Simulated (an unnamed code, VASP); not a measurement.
# Two plane-wave programs on Ti

File INCAR:

```
SYSTEM = Ti
ALGO     = Fast           ! electronic algorithm
EDIFF    = 1E-6           ! SCF threshold, eV
ENCUT    = 520            ! plane-wave cutoff, eV
GGA      = PE             ! functional
ISIF     = 2              ! what is computed and relaxed
ISMEAR   = 0              ! smearing method
LASPH    = .TRUE.         ! aspherical terms in the spheres
LCHARG   = .FALSE.        ! write CHGCAR
LREAL    = .FALSE.        ! projectors in reciprocal space
LWAVE    = .FALSE.        ! write WAVECAR
NBANDS   = 19             ! bands
NELM     = 100            ! most SCF steps
PREC     = Accurate       ! precision mode
SIGMA    = 0.15           ! smearing width, eV
```

KPOINTS

```
k-points
0
G
  24 24 14
  0 0 0
```

POSCAR

```
Ti
1.0
    2.7651949050      0.0000000000      0.0000000000
   -1.3825974525      2.3947290341      0.0000000000
    0.0000000000      0.0000000000      5.2516969971
Ti
2
Direct
    0.3333333333      0.6666666667      0.2500000000
    0.6666666667      0.3333333333      0.7500000000
```

Input for the unnamed code:

```yaml
crystal:
  lattice:
    - [2.765194905, 0.0, 0.0]
    - [-1.3825974525, 2.3947290341, 0.0]
    - [0.0, 0.0, 5.2516969971]
  atoms:
    - { symbol: Ti, position: [0.3333333333, 0.6666666667, 0.25] }
    - { symbol: Ti, position: [0.6666666667, 0.3333333333, 0.75] }
basis:
  ecutwfc: 420
kpoints:
  mp_grid: { grid: [24, 24, 14] }
hamiltonian:
  xc: pbe
scf:
  occupations: { method: gaussian, width: 0.15 }
output:
  forces: true
  stress: true
  eigenvalues: true
  write_density: true
  write_potential: true
  elf: true
  volumetric_format: npy
```

Alike in both runs: task single point; functional PBE; k mesh 24 × 24 × 14; occupations gaussian, width 0.15 eV; no spin polarisation.

|  | VASP | unnamed code |
| --- | --- | --- |
| version | VASP 6.6.1 | unnamed code |
| potentials or method | VASP PAW PBE potentials, release 64 (Ti_sv) | scalar-relativistic, plane waves, PAW |
| plane-wave cutoff (eV) | 520 | 420 |
| valence electrons in the cell | 24 | 24 |

The unnamed code gave:

```
gap on the k mesh at the Fermi level (eV)                     : none
pressure (GPa)                                                : 0.1
traceless stress, the component that is largest in VASP (GPa) : -9.96
```

Estimate VASP's values.

gap on the k mesh at the Fermi level (eV): none; pressure (GPa): -0.2; traceless stress, the component that is largest in VASP (GPa): -9.88.

A gap of «none» marks a metal or a gap that the smearing closes.

Time and hardware:

- unnamed code: 18 s of wall time on 1 thread of an Arm Neoverse V1, started by `dft run input.yaml --threads 1 --pin off --max-ram 2560MiB --backend cpu --events-out ev --progress --plain --runs-dir out`.

Each run was timed once on a host shared with other jobs, which can slow it. A time includes anything else that the run computed. The unnamed code was a development build. These times show the scale of the cost.
